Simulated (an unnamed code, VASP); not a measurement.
Cd in VASP and in the unnamed code

Contents of INCAR:

```
ALGO = Normal ; EDIFF = 1E-7
ENCUT = 520 ; GGA = PE
ISIF = 2 ; ISMEAR = 0
LASPH = T ; LCHARG = F
LREAL = F ; LWAVE = F
NBANDS = 12 ; NELM = 100
PREC = Accurate ; SIGMA = 0.15
```

Contents of KPOINTS:

```
k-points
0
Gamma
  18 18 18
```

The input POSCAR:

```
Cd
1.0
    0.0000000000      2.4985745373      1.8347032828
    2.4985745373      0.0000000000      1.8347032828
    2.4985745373      2.4985745373      0.0000000000
Cd
1
Direct
    0.0000000000      0.0000000000      0.0000000000
```

Input for the unnamed code:

```yaml
crystal:
  lattice:
    - [0.0, 2.4985745373, 1.8347032828]
    - [2.4985745373, 0.0, 1.8347032828]
    - [2.4985745373, 2.4985745373, 0.0]
  atoms:
    - { symbol: Cd, position: [0.0, 0.0, 0.0] }
basis:
  ecutwfc: 420
kpoints:
  mp_grid: { grid: [18, 18, 18] }
hamiltonian:
  xc: pbe
scf:
  occupations: { method: gaussian, width: 0.15 }
output:
  forces: true
  stress: true
  eigenvalues: true
```

Alike in both runs: task single point; functional PBE; k mesh 18 × 18 × 18; occupations gaussian, width 0.15 eV; no spin polarisation.

|  | VASP | unnamed code |
| --- | --- | --- |
| version | VASP 6.6.1 | unnamed code |
| potentials or method | VASP PAW PBE potentials, release 64 (Cd) | scalar-relativistic, plane waves, PAW |
| plane-wave cutoff (eV) | 520 | 420 |
| valence electrons in the cell | 12 | 20 |

|  | VASP | unnamed code | unnamed code less VASP |
| --- | --- | --- | --- |
| gap on the k mesh at the Fermi level (eV) | none | none | - |
| pressure (GPa) | 1.1 | 0.9 | -0.23 |
| traceless stress, the component that is largest in VASP (GPa) | 0.47 | 0.47 | -0.001 |

A gap of «none» marks a metal or a gap that the smearing closes. VASP's potentials hold 12 valence electrons a cell and the unnamed code's 20, so a difference there can come from the potentials and not from the codes.

Time and hardware:

|  | VASP | unnamed code |
| --- | --- | --- |
| wall time | not given | 5.5 s |
| run on | 1 core | 1 thread |
| processor | AMD EPYC 7R13 | Arm Neoverse V2 |
| launch command | `mpirun -np 1 vasp_std > vasp.out` | `dft run input.yaml --threads 1 --pin off --max-ram 2048MiB --backend cpu --events-out ev --progress --plain --runs-dir out` |

Each time is that of a single run on a shared host, so it is rough. A time includes anything else that the run computed. The unnamed code was a development build.
